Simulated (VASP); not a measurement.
Set up this calculation in VASP 6.6.1, as the native input.

- Task: single point
- Functional: r2SCAN
- Potentials or basis: VASP PAW PBE potentials, release 64 (Si, I, H)
- Cutoff: 560 eV
- k mesh: 1 × 1 × 1
- Occupations: gaussian, width 0.03 eV
- Spin: no spin polarisation
- Tolerance level: tight
- Purpose: levels
- Further INCAR settings: ALGO = Normal; EDIFF = 1e-07; NELMDL = -8; ISIF = 0

The structure of SiIH3 lies in POSCAR:

```
SiH3I
1.0
   13.0000000000      0.0000000000      0.0000000000
    0.0000000000     12.0000000000      0.0000000000
    0.0000000000      0.0000000000     12.0000000000
Si I H
1 1 3
Direct
    0.4589038500      0.4857041700      0.5032458300
    0.6183884600      0.4029875000      0.5711708300
    0.3836115400      0.4873458300      0.5958458300
    0.4200038500      0.4169541700      0.4098208300
    0.4811423100      0.6005125000      0.4649125000
```

These files were run (other wordings do the same):

INCAR

```
METAGGA  = R2SCAN         # meta-GGA
ISMEAR   = 0              # smearing method
SIGMA    = 0.03           # smearing width, eV
LWAVE    = F              # write WAVECAR
LCHARG   = F              # write CHGCAR
ISIF     = 0              # what is computed and relaxed
PREC     = Accurate       # precision mode
LASPH    = T              # aspherical terms in the spheres
LREAL    = F              # projectors in reciprocal space
ALGO     = Normal         # electronic algorithm
EDIFF    = 1E-7           # SCF threshold, eV
NELM     = 120            # most SCF steps
GGA_COMPAT= F            
ENCUT    = 560            # plane-wave cutoff, eV
EFERMI   = MIDGAP       
NELMDL   = -8           
LMIXTAU  = T
```

KPOINTS

```
k-points
0
Gamma
  1 1 1
```

Potentials or basis: VASP PAW PBE potentials, release 64 (Si, I, H).

Run with:

```bash
$ cat potpaw_PBE.64/Si/POTCAR potpaw_PBE.64/I/POTCAR potpaw_PBE.64/H/POTCAR > POTCAR
$ mpirun -np 1 vasp_gam > vasp.out
```

Results of the run:

```yaml
Largest_force: 0.098 eV/Å
Gap_between_the_frontier_levels: 5.56 eV
```

Caveat: the PAW data sets were made with another functional, which shifts forces and pressure a little; spin-orbit coupling is left out, which moves the levels of the heavy elements.

Run time: 6.9 min on 1 thread of Intel(R) Xeon(R) 6975P-C (Granite Rapids) (shared host), peak memory 1.9 GiB.
